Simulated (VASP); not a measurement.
Here is a VASP 6.6.1 calculation.

POSCAR

```
BrO2
1.0
    0.0000000000      2.5725604293      2.5725604293
    2.5725604293      0.0000000000      2.5725604293
    2.5725604293      2.5725604293      0.0000000000
Br O
1 2
Direct
    0.0000000000      0.0000000000      0.0000000000
    0.2500000000      0.2500000000      0.2500000000
    0.7500000000      0.7500000000      0.7500000000
```

File INCAR.step1:

```
SYSTEM = BrO2
ALGO = Normal
EDIFF = 1E-5
ENCUT = 660
GGA = PE
GGA_COMPAT = .False.
ISMEAR = -1
LASPH = .True.
LCHARG = .False.
LREAL = .False.
LWAVE = .True.
NBANDS = 16
NELM = 120
PREC = Accurate
SIGMA = 0.1
```

File INCAR.step2:

```
SYSTEM = BrO2
ALGO = Normal
EDIFF = 1E-6
ENCUT = 660
GGA_COMPAT = .False.
ISIF = 2
ISMEAR = -1
ISTART = 1
LASPH = .True.
LCHARG = .False.
LMIXTAU = .True.
LREAL = .False.
LWAVE = .False.
METAGGA = R2SCAN
NBANDS = 16
NELM = 120
PREC = Accurate
SIGMA = 0.1
```

KPOINTS

```
k-points
0
Gamma
  11 11 11
  0 0 0
```

Potentials or basis: VASP PAW PBE potentials, release 64 (Br, O).

Command:

```console
$ cat potpaw_PBE.64/Br/POTCAR potpaw_PBE.64/O/POTCAR > POTCAR
$ cp INCAR.step1 INCAR
$ mpirun -np 1 vasp_std > vasp.out
$ cp INCAR.step2 INCAR
$ mpirun -np 1 vasp_std > vasp.out
```

Q: Predict the band gap on the k mesh.

A: Zero (an odd number of electrons rules out a gap without spin polarisation).

Q: Estimate the pressure.

A: 7.0 GPa.

Caveat: the cell stands under pressure; the PAW data sets were made with another functional, which shifts forces and pressure a little; an odd number of electrons without spin polarisation forces a metal; a magnetic or distorted state may lie lower.

Timing: the r2SCAN single point behind this (3 atoms in its input) took 2.7 min of wall time on one MPI rank of Intel Xeon (Emerald Rapids). The host was shared with other jobs, which can slow a run.
